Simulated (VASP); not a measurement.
# Ga2Te2O (P-3m1) in VASP: a series of runs

Ga2Te2O is run at these levels: PBE; tasks: single point, relaxation of cell and atoms.

Everything below comes from runs of VASP 6.6.1. Logs are shortened: lines on timing, memory, paths and dates and some standing lists are left out, and cuts for length are marked.

## (1) The cell of the first run

Symmetry: P-3m1, No. 164, trigonal system. The conventional cell has a = 4.374 Å, b = 4.374 Å, c = 6.707 Å, α = 90.00°, β = 90.00°, γ = 120.00°. Ga (site symmetry 3m) has 5 Te at 2.73 to 3.69 Å and 3 Ga at 3.21 Å and 3 O at 3.46 Å within 3.7 Å. Te (site symmetry 3m) has 5 Ga at 2.73 to 3.69 Å and 3 O at 2.85 Å and 3 Te at 3.66 Å within 3.7 Å. O (site symmetry -3m) has 6 Te at 2.85 Å and 6 Ga at 3.46 Å within 3.8 Å.

The cell was generated, and may not be a known phase.

## (2) Single point, PBE

File INCAR:

```
  PREC = Accurate
  ENCUT = 600
  EDIFF = 1E-6
  ISMEAR = 0
  SIGMA = 0.15
  LREAL = F
  LASPH = T
  NELM = 120
  ALGO = Normal
  ISIF = 2
  LWAVE = F
  LCHARG = F
  GGA = PE
  NBANDS = 30
  GGA_COMPAT = F
```

File KPOINTS:

```
Automatic mesh
0
Gamma
  3 3 2
```

File POSCAR:

```
Ga2Te2O
1.0
    4.3743033805      0.0000000000      0.0000000000
   -2.1871516902      3.7882578513      0.0000000000
    0.0000000000      0.0000000000      6.7069698592
Ga Te O
2 2 1
Direct
    0.3333333333      0.6666666667      0.6479204903
    0.6666666667      0.3333333333      0.3520795097
    0.3333333333      0.6666666667      0.1973972730
    0.6666666667      0.3333333333      0.8026027270
    0.0000000000      0.0000000000      0.0000000000
```

Potentials or basis: VASP PAW PBE potentials, release 64 (Ga_d, Te, O).

Launch:

```sh
cat potpaw_PBE.64/Ga_d/POTCAR potpaw_PBE.64/Te/POTCAR potpaw_PBE.64/O/POTCAR > POTCAR
mpirun -np 1 vasp_std > vasp.out
```

OUTCAR:

```text
PREC = Accurate
   ENCUT = 600
   EDIFF = 1E-6
   ISMEAR = 0
   LREAL = F
   LASPH = T
   NELM = 120
   ISIF = 2
   GGA = PE

 ion  position               nearest neighbor table
   1  0.333  0.667  0.648-   4 2.73   4 2.73   4 2.73   3 3.02
   2  0.667  0.333  0.352-   3 2.73   3 2.73   3 2.73   4 3.02
   3  0.333  0.667  0.197-   2 2.73   2 2.73   2 2.73   1 3.02   4 3.66   4 3.66   4 3.66
   4  0.667  0.333  0.803-   1 2.73   1 2.73   1 2.73   2 3.02   3 3.66   3 3.66   3 3.66
   5  0.000  0.000  0.000-

  LATTYP: Found a hexagonal cell.
 ALAT       =     4.3743033805
 C/A-ratio  =     1.5332658199

  Lattice vectors:

 A1 = (   4.3743033805,   0.0000000000,   0.0000000000)
 A2 = (  -2.1871516902,   3.7882578513,   0.0000000000)
 A3 = (   0.0000000000,   0.0000000000,   6.7069698592)

Analysis of symmetry for initial positions (statically):
=====================================================================
 Subroutine PRICEL returns:
 Original cell was already a primitive cell.

 Routine SETGRP: Setting up the symmetry group for a
 hexagonal supercell.

 Subroutine GETGRP returns: Found 12 space group operations
 (whereof 12 operations were pure point group operations)
 out of a pool of 24 trial point group operations.

The static configuration has the point symmetry D_3d.

Analysis of symmetry for dynamics (positions and initial velocities):
=====================================================================
 Subroutine PRICEL returns:
 Original cell was already a primitive cell.

 Routine SETGRP: Setting up the symmetry group for a
 hexagonal supercell.

 Subroutine GETGRP returns: Found 12 space group operations
 (whereof 12 operations were pure point group operations)
 out of a pool of 24 trial point group operations.

The dynamic configuration has the point symmetry D_3d.

 Subroutine INISYM returns: Found 12 space group operations
 (whereof 12 operations are pure point group operations),
 and found     1 'primitive' translations

----------------------------------------------------------------------------------------

                                     Primitive cell

  volume of cell :     111.1411

  direct lattice vectors                    reciprocal lattice vectors
     4.374303380  0.000000000  0.000000000     0.228607829  0.131986792  0.000000000
    -2.187151690  3.788257851  0.000000000     0.000000000  0.263973583  0.000000000
     0.000000000  0.000000000  6.706969859     0.000000000  0.000000000  0.149098627

  length of vectors
     4.374303380  4.374303380  6.706969859     0.263973583  0.263973583  0.149098627

  position of ions in fractional coordinates (direct lattice)
     0.333333333  0.666666667  0.647920490
     0.666666667  0.333333333  0.352079510
     0.333333333  0.666666667  0.197397273
     0.666666667  0.333333333  0.802602727
     0.000000000  0.000000000  0.000000000

  ion indices of the primitive-cell ions
   primitive index   ion index
                 1           1
                 2           2
                 3           3
                 4           4
                 5           5

----------------------------------------------------------------------------------------

 KPOINTS: Automatic mesh

Automatic generation of k-mesh.
 Grid dimensions read from file:
 generate k-points for:    3    3    2

 Generating k-lattice:

  Cartesian coordinates                     Fractional coordinates (reciprocal lattice)
     0.076202610  0.043995597  0.000000000     0.333333333  0.000000000  0.000000000
     0.000000000  0.087991194  0.000000000     0.000000000  0.333333333  0.000000000
     0.000000000  0.000000000  0.074549314     0.000000000  0.000000000  0.500000000

  Length of vectors
     0.087991194  0.087991194  0.074549314

  Shift w.r.t. Gamma in fractional coordinates (k-lattice)
     0.000000000  0.000000000  0.000000000

 Subroutine IBZKPT returns following result:
 ===========================================

 Found      6 irreducible k-points:

 Following reciprocal coordinates:
            Coordinates               Weight
  0.000000  0.000000  0.000000      1.000000
  0.333333 -0.000000  0.000000      6.000000
  0.333333  0.333333  0.000000      2.000000
  0.000000  0.000000  0.500000      1.000000
  0.333333 -0.000000  0.500000      6.000000
  0.333333  0.333333  0.500000      2.000000
   k-points           NKPTS =      6   k-points in BZ     NKDIM =      6   number of bands    NBANDS=     30
   number of dos      NEDOS =    301   number of ions     NIONS =      5
   total plane-waves  NPLWV =  69984
   dimension x,y,z NGX =    36 NGY =   36 NGZ =   54
   dimension x,y,z NGXF=    72 NGYF=   72 NGZF=  108
   ions per type =               2   2   1
   NGX,Y,Z   is equivalent  to a cutoff of  13.68, 13.68, 13.39 a.u.
   NGXF,Y,Z  is equivalent  to a cutoff of  27.36, 27.36, 26.77 a.u.
 SYSTEM =  unknown system
   PREC   = accura    normal or accurate (medium, high low for compatibility)
   ISTART =      0    job   : 0-new  1-cont  2-samecut
   ICHARG =      2    charge: 1-file 2-atom 10-const
   ISPIN  =      1    spin polarized calculation?
   LNONCOLLINEAR =      F non collinear calculations
   LSORBIT =      F    spin-orbit coupling
   LASPH  =      T    aspherical Exc in radial PAW
   ENCUT  =  600.0 eV  44.10 Ry    6.64 a.u.   8.74  8.74 13.40*2*pi/ulx,y,z
   NELM   =    120;   NELMIN=  2; NELMDL= -5     # of ELM steps
   EDIFF  = 0.1E-05   stopping-criterion for ELM
   LREAL  =      F    real-space projection
   EDIFFG = 0.1E-04   stopping-criterion for IOM
   NSW    =      0    number of steps for IOM
   IBRION =     -1    ionic relax: 0-MD 1-quasi-New 2-CG
   NFREE  =      0    steps in history (QN), initial steepest desc. (CG)
   ISIF   =      2    stress and relaxation
   ISYM   =      2    0-nonsym 1-usesym 2-fastsym
   POTIM  = 0.5000    time-step for ionic-motion
   TEBEG  =    0.0;   TEEND  =   0.0 temperature during run
   PSTRESS=    0.0 pullay stress
   NELECT =      44.0000    total number of electrons
   NUPDOWN=      -1.0000    fix difference up-down
   EMIN   =  10.00;   EMAX   =-10.00  energy-range for DOS
   EFERMI =   0.00;   METHOD = LEGACY
   ISMEAR =     0;   SIGMA  =   0.15  broadening in eV -4-tet -1-fermi 0-gaus
   EFERMI_NEDOS =   21; number of points for ismear=-14 and -15
   IALGO  =     38    algorithm
   IMIX   =      4    mixing-type and parameters
     AMIX     =   0.40;   BMIX     =  1.00
     AMIX_MAG =   1.60;   BMIX_MAG =  1.00
  volume/ion in A,a.u.               =      22.23       150.00
  Fermi-wavevector in a.u.,A,eV,Ry     =   1.202082  2.271606 19.660437  1.445001
  Thomas-Fermi vector in A             =   2.337873
   LORBIT       =      0    0 simple, 1 ext, 2 COOP (PROOUT), +10 PAW based schemes
   GGA     = PE    functional components
   LHFCALC =     F    Hartree Fock is set to
   AEXX    =    0.0000 exact exchange contribution
   IVDW    =     0    specifies the selected vdW correction
   LEPSILON=     F    determine dielectric tensor
   LRPA    =     F    only Hartree local field effects (RPA)
 non-spin polarized calculation
 Gauss-broadening in eV      SIGMA  =   0.15
  energy-cutoff  :      600.00
  volume of cell :      111.14
 maximum number of plane-waves:      3746
 NGX is ok and might be reduce to    36

 number of electron      43.9999974 magnetization

 Free energy of the ion-electron system (eV)
  ---------------------------------------------------
  ext. energy  EPLUGINS =         0.00000000
  ---------------------------------------------------
  free energy    TOTEN  =       -16.86647456 eV

  energy without entropy =      -16.83484856  energy(sigma->0) =      -16.85066156

 E-fermi :   5.5276     XC(G=0):  -9.9394

 val. band max:        5.4206710763   @ k =   0.3333  -0.0000   0.5000
 cond. band min:       5.5333456547   @ k =   0.3333   0.3333   0.0000
 fundamental gap:      0.1126745783
 Fermi energy:         5.5275613229

 k-point     1 :       0.0000    0.0000    0.0000
  band No.  band energies     occupation
      1     -10.6753      2.00000
      2      -9.4456      2.00000
      3      -9.3877      2.00000
      4      -9.3877      2.00000
      5      -9.3853      2.00000
      6      -9.3853      2.00000
[... 22 lines left out ...]
     29       9.0093      0.00000
     30      10.9274      0.00000

 k-point     2 :       0.3333   -0.0000    0.0000
  band No.  band energies     occupation
      1     -10.5001      2.00000
      2      -9.4469      2.00000
      3      -9.4039      2.00000
      4      -9.3901      2.00000
      5      -9.3768      2.00000
      6      -9.3653      2.00000
[... 22 lines left out ...]
     29      11.4103      0.00000
     30      11.4229      0.00000

 k-point     3 :       0.3333    0.3333    0.0000
  band No.  band energies     occupation
      1     -10.4106      2.00000
      2      -9.4341      2.00000
      3      -9.4341      2.00000
      4      -9.3911      2.00000
      5      -9.3588      2.00000
      6      -9.3588      2.00000
[... 22 lines left out ...]
     29      11.4233      0.00000
     30      12.2830      0.00000

 k-point     4 :       0.0000    0.0000    0.5000
  band No.  band energies     occupation
      1     -10.6642      2.00000
      2      -9.4378      2.00000
      3      -9.3876      2.00000
      4      -9.3876      2.00000
      5      -9.3863      2.00000
      6      -9.3863      2.00000
[... 22 lines left out ...]
     29       9.4923      0.00000
     30      11.3218      0.00000

 k-point     5 :       0.3333   -0.0000    0.5000
  band No.  band energies     occupation
      1     -10.4974      2.00000
      2      -9.4424      2.00000
      3      -9.4014      2.00000
      4      -9.3894      2.00000
      5      -9.3747      2.00000
      6      -9.3664      2.00000
[... 22 lines left out ...]
     29      11.2453      0.00000
     30      11.2906      0.00000

 k-point     6 :       0.3333    0.3333    0.5000
  band No.  band energies     occupation
      1     -10.4108      2.00000
      2      -9.4285      2.00000
      3      -9.4285      2.00000
      4      -9.3960      2.00000
      5      -9.3617      2.00000
      6      -9.3617      2.00000
[... 22 lines left out ...]
     29      11.0803      0.00000
     30      11.1283      0.00000

------------------------ aborting loop because EDIFF is reached ----------------------------------------

  FORCE on cell =-STRESS in cart. coord.  units (eV):
  Direction    XX          YY          ZZ          XY          YZ          ZX
  --------------------------------------------------------------------------------------
  -------------------------------------------------------------------------------------
  Total        0.2751475      0.2751475      0.0317494      0.0000000      0.0000000      0.0000000
  in kB        3.9664448      3.9664448      0.4576903      0.0000000      0.0000000      0.0000000
  external PRESSURE =       2.7968599 kB  Pullay stress =       0.0000000 kB

 VOLUME and BASIS-vectors are now :
 -----------------------------------------------------------------------------
  energy-cutoff  :      600.00
  volume of cell :      111.14
      direct lattice vectors                 reciprocal lattice vectors
     4.374303380  0.000000000  0.000000000     0.228607829  0.131986792  0.000000000
    -2.187151690  3.788257851  0.000000000     0.000000000  0.263973583  0.000000000
     0.000000000  0.000000000  6.706969859     0.000000000  0.000000000  0.149098627

 POSITION                                       TOTAL-FORCE (eV/Angst)
 -----------------------------------------------------------------------------------
     -0.00000      2.52551      4.34558         0.000000     -0.000000      0.055427
      2.18715      1.26275      2.36139        -0.000000      0.000000     -0.055427
     -0.00000      2.52551      1.32394         0.000000      0.000000     -0.022510
      2.18715      1.26275      5.38303         0.000000     -0.000000      0.022510
      0.00000      0.00000      0.00000         0.000000      0.000000     -0.000000
 -----------------------------------------------------------------------------------
    total drift:                                0.000000     -0.000000     -0.000000

  FREE ENERGIE OF THE ION-ELECTRON SYSTEM (eV)
  ---------------------------------------------------
  free  energy   TOTEN  =       -16.8664745632 eV

  energy  without entropy=      -16.8348485629  energy(sigma->0) =      -16.85066156
```

It took 43 s on 1 thread of Intel Xeon 8481C, shared host; peak memory 0.25 GiB.

What came out:

| Item | Value |
| --- | --- |
| Free energy | -16.8665 eV |
| Pressure | 0.3 GPa |
| Largest force | 0.055 eV/Å |
| Band gap on the k mesh | zero (bands 22 and 23 overlap by 1.03 eV) |

Forces in eV/Å, atoms in the order of the input:
```
Ga   0.000  0.000  0.055
Ga   0.000  0.000 -0.055
Te   0.000  0.000 -0.023
Te   0.000  0.000  0.023
O    0.000  0.000  0.000
```

Caveat: the k points lie up to 0.55 Å⁻¹ apart, too coarse for converged energies and pressures of a metal; spin-orbit coupling is left out, which moves the levels of the heavy elements.

## (3) Relaxation of cell and atoms, PBE

This run uses another cell than the first one, of 27.08 Å³/atom.

File INCAR:

```
SYSTEM = Ga2Te2O
ALGO     = Normal         ! electronic algorithm
EDIFF    = 1E-7           ! SCF threshold, eV
EDIFFG   = -0.08          ! ionic threshold
ENCUT    = 600            ! plane-wave cutoff, eV
GGA      = PE             ! functional
GGA_COMPAT= .FALSE.      
IBRION   = 2              ! ionic algorithm
ISIF     = 3              ! what is computed and relaxed
ISMEAR   = 0              ! smearing method
LASPH    = .TRUE.         ! aspherical terms in the spheres
LCHARG   = .FALSE.        ! write CHGCAR
LREAL    = .FALSE.        ! projectors in reciprocal space
LWAVE    = .FALSE.        ! write WAVECAR
NELM     = 120            ! most SCF steps
NELMIN   = 4            
NSW      = 36             ! ionic steps
PREC     = Accurate       ! precision mode
SIGMA    = 0.15           ! smearing width, eV
```

File KPOINTS:

```
k-points
0
G
  3 3 2
  0 0 0
```

File POSCAR:

```
Ga2Te2O
1.0
    4.7077119200      0.0000000000      0.0000000000
   -2.3538559600      4.0769981200      0.0000000000
    0.0000000000      0.0000000000      7.0542178300
Ga Te O
2 2 1
Direct
    0.3333333300      0.6666666700      0.8530480300
    0.6666666700      0.3333333300      0.1469519700
    0.0000000000      0.0000000000      0.7380044100
    0.0000000000      0.0000000000      0.2619955900
    0.0000000000      0.0000000000      0.0000000000
```

Potentials or basis: VASP PAW PBE potentials, release 64 (Ga_d, Te, O).

Launch:

```sh
cat potpaw_PBE.64/Ga_d/POTCAR potpaw_PBE.64/Te/POTCAR potpaw_PBE.64/O/POTCAR > POTCAR
mpirun -np 1 vasp_std > vasp.out
```

Wall time 8.8 min (1 thread of Intel Xeon (Emerald Rapids), shared host); peak memory 0.31 GiB.

Results (log left out):

```yaml
Free_energy: -17.2774 eV
Relaxed_volume: 27.77 Å³/atom
Relaxed_cell: a = 4.627 Å, b = 4.627 Å, c = 7.490 Å, α = 90.00°, β = 90.00°, γ = 120.00°
Space_group_after_relaxing_to_0.1_Å: P-3m1 (No. 164)
Energy_gained_by_relaxing: 286.7 meV/atom
Ionic_steps: 15
Pressure_after_relaxing: 0.2 GPa
Largest_force_after_relaxing: 0.061 eV/Å
Band_gap_on_the_k_mesh: zero (bands 22 and 23 overlap by 1.22 eV)
```

Forces in eV/Å, atoms in the order of the input:
```
Ga   0.000  0.000 -0.061
Ga   0.000  0.000  0.061
Te   0.000  0.000  0.036
Te   0.000  0.000 -0.036
O    0.000  0.000  0.000
```

Stress tensor (GPa, compression positive):
```
0.28 0.00 0.00
0.00 0.28 0.00
0.00 0.00 0.10
```

The path:
```
step  energy change (eV)  largest force (eV/Å)  pressure (GPa)  volume (Å³)
   1              0.0000                4.6492            9.50       135.39
   2             -0.6900                0.7226           -5.21       168.39
   3             -1.2072                0.5719           -1.37       152.46
   4             -1.2076                0.6200           -1.26       152.11
   5             -1.2074                0.6679           -1.13       151.77
   6             -1.2801                0.6317           -0.80       147.91
   7             -1.3907                0.2270            0.87       136.75
   8             -1.4006                0.3346           -0.40       138.34
   9             -1.4053                0.1430            0.03       137.75
  10             -1.4109                0.1382           -0.08       137.95
  11             -1.4143                0.1330           -0.24       138.27
  12             -1.4176                0.1106            0.07       137.59
  13             -1.4182                0.1141            0.29       137.12
  14             -1.4229                0.0856            0.29       137.55
  15             -1.4335                0.0606            0.22       138.85
```

Final structure:
```yaml
crystal:
  lattice:
    - [4.62653, 0.00000, 0.00000]
    - [-2.31327, 4.00670, 0.00000]
    - [0.00000, 0.00000, 7.49043]
  atoms:
    - { symbol: Ga, position: [0.33333, 0.66667, 0.82855] }
    - { symbol: Ga, position: [0.66667, 0.33333, 0.17145] }
    - { symbol: Te, position: [0.00000, 0.00000, 0.70319] }
    - { symbol: Te, position: [0.00000, 0.00000, 0.29681] }
    - { symbol: O, position: [0.00000, 0.00000, 0.00000] }
```

Levels at points of the mesh, in eV from the Fermi level:
| k point | band 20 | band 21 | band 22 | band 23 | band 24 | band 25 |
| --- | --- | --- | --- | --- | --- | --- |
| (0.00, 0.00, 0.00) | -1.17 | -0.94 | -0.71 | -0.71 | 1.64 | 2.68 |
| (0.00, 0.00, 0.50) | -1.85 | -0.03 | -0.03 | 1.81 | 1.88 | 2.63 |

Caveat: the k points lie up to 0.52 Å⁻¹ apart in the final cell, too coarse for converged energies and pressures of a metal; spin-orbit coupling is left out, which moves the levels of the heavy elements; the relaxation stopped at a loose force limit of 0.08 eV/Å, so its end isn't a converged minimum.

The gap in the log of VASP goes by the Fermi energy; the results here count the filled bands.